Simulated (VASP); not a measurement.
Crystal: Zr.

```
CELL_PARAMETERS angstrom
3.02467 -1.99908 0.00000
3.02467 1.99908 0.00000
0.00000 0.00000 8.15473
ATOMIC_POSITIONS crystal
Zr 0.85000 0.15000 0.11700
Zr 0.65000 0.35000 0.61700
Zr 0.15000 0.85000 0.88300
Zr 0.35000 0.65000 0.38300
```

| Quantity | Value |
| --- | --- |
| Program | VASP 6.6.1 |
| Task | relaxation of cell and atoms |
| Functional | r2SCAN |
| Potentials or basis | VASP PAW PBE potentials, release 64 (Zr_sv) |
| Cutoff | 550 eV |
| k mesh | 6 × 6 × 2 |
| Occupations | gaussian, width 0.1 eV |
| Spin | no spin polarisation |

At the start: pressure 1.9 GPa; volume 24.65 Å³/atom.

Task: Where does the relaxation end?

Result: Over 36 steps the energy falls by 797.0 meV/atom and the volume is 23.29 Å³/atom (-5.5 %); space group Cmce (No. 64, to 0.1 Å) before, Fm-3m (No. 225, to 0.1 Å).

The path:
```tsv
step	energy change (eV)	largest force (eV/Å)	pressure (GPa)	volume (Å³)
1	0.0000	3.9867	1.88	98.62
2	-2.3882	0.3776	-6.35	101.12
3	-2.4375	0.3399	-6.18	101.18
4	-2.5322	0.3116	-5.82	101.22
5	-2.7322	0.2959	-3.91	101.00
6	-2.5932	1.2669	2.80	99.31
7	-2.7843	0.5018	-2.29	100.71
8	-2.7884	0.5422	-1.98	100.64
9	-2.8855	0.5270	1.58	95.53
10	-2.8870	0.5301	2.17	94.76
11	-2.9488	0.1372	-0.22	95.71
12	-2.9522	0.1057	-0.88	95.99
13	-2.9869	0.1202	-0.20	94.78
14	-3.0187	0.1190	2.46	90.99
15	-3.0231	0.1104	1.89	91.76
16	-3.0390	0.0854	0.50	92.79
17	-3.0452	0.0960	-0.29	93.49
18	-3.0601	0.1603	-1.45	94.84
19	-3.0196	0.0413	-3.74	97.39
20	-3.0633	0.1438	-1.79	95.25
21	-3.0723	0.0991	-1.85	95.33
22	-3.0740	0.0752	-1.88	95.36
23	-3.0836	0.0752	-1.27	94.68
24	-3.0954	0.0749	0.60	92.73
25	-3.0999	0.0751	0.58	92.78
26	-3.1137	0.0838	0.52	92.91
27	-3.1403	0.1166	0.36	93.15
28	-3.1595	0.2451	0.00	93.45
29	-3.1687	0.1840	-0.26	93.62
30	-3.1702	0.1519	-0.35	93.69
31	-3.1797	0.0976	0.33	92.90
32	-3.1813	0.0982	0.80	92.39
33	-3.1863	0.0897	0.05	93.14
34	-3.1865	0.0894	-0.13	93.33
35	-3.1877	0.0458	-0.05	93.24
36	-3.1882	0.0212	0.03	93.15
```

Final structure:
```
CELL_PARAMETERS angstrom
2.26935 -2.27802 0.00000
2.26935 2.27802 0.00000
0.00000 0.00000 9.00974
ATOMIC_POSITIONS crystal
Zr 0.75147 0.24853 0.12494
Zr 0.74853 0.25147 0.62494
Zr 0.24853 0.75147 0.87506
Zr 0.25147 0.74853 0.37506
```

Caveat: the k points lie up to 0.35 Å⁻¹ apart in the final cell, too coarse for converged energies and pressures of a metal; the PAW data sets were made with another functional, which shifts forces and pressure a little.

Cost: the r2SCAN cell relaxation behind this (4 atoms in its input) took 19 min (wall time) on 8 MPI ranks of Intel Xeon Platinum 8559C (Emerald Rapids). The command was `mpirun -np 8 vasp_std > vasp.out`. The host was shared, so the time is rough.
